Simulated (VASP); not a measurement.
Here is a VASP 6.6.1 calculation.

File INCAR:

```
PREC = Accurate
ENCUT = 600
EDIFF = 1E-6
ISMEAR = 0
SIGMA = 0.1
LREAL = False
LASPH = True
NELM = 120
ALGO = Normal
ISIF = 2
LWAVE = False
LCHARG = True
GGA = PE
LELF = True
LVHAR = True
NBANDS = 25
GGA_COMPAT = False
```

The input KPOINTS:

```
regular mesh
0
Gamma
  6 6 2
```

The input POSCAR:

```
Ta2B2O
1.0
    3.1909662250      0.0000000000      0.0000000000
   -1.5954831125      2.7634578134      0.0000000000
    0.0000000000      0.0000000000      7.4335198312
Ta B O
2 2 1
Direct
    0.3333333333      0.6666666667      0.4914285680
    0.6666666667      0.3333333333      0.1588566847
    0.0000000000      0.0000000000      0.3240346749
    0.3333333333      0.6666666667      0.7856825772
    0.3333333333      0.6666666667      0.9668056352
```

Potentials or basis: VASP PAW PBE potentials, release 64 (Ta_pv, B, O).

The run is started by

```sh
$ cat potpaw_PBE.64/Ta_pv/POTCAR potpaw_PBE.64/B/POTCAR potpaw_PBE.64/O/POTCAR > POTCAR
$ mpirun -np 1 vasp_std > vasp.out
```

Question: Predict the band gap on the k mesh.

Answer: Zero (bands 17 and 18 overlap by 0.03 eV).

Question: Estimate the largest force.

Answer: 0.056 eV/Å.

Question: What does it give for the pressure?

Answer: 0.1 GPa.

Stress tensor (GPa, compression positive):
```
-0.10  0.00  0.00
 0.00 -0.10  0.00
 0.00  0.00  0.45
```

Caveat: the k points lie up to 0.42 Å⁻¹ apart; spin-orbit coupling is left out, which moves the levels of the heavy elements.

The PBE single point behind this (5 atoms in its input) took 48 s (wall time) on one MPI rank of AMD EPYC (Zen 3). The host was shared, so the time is rough.
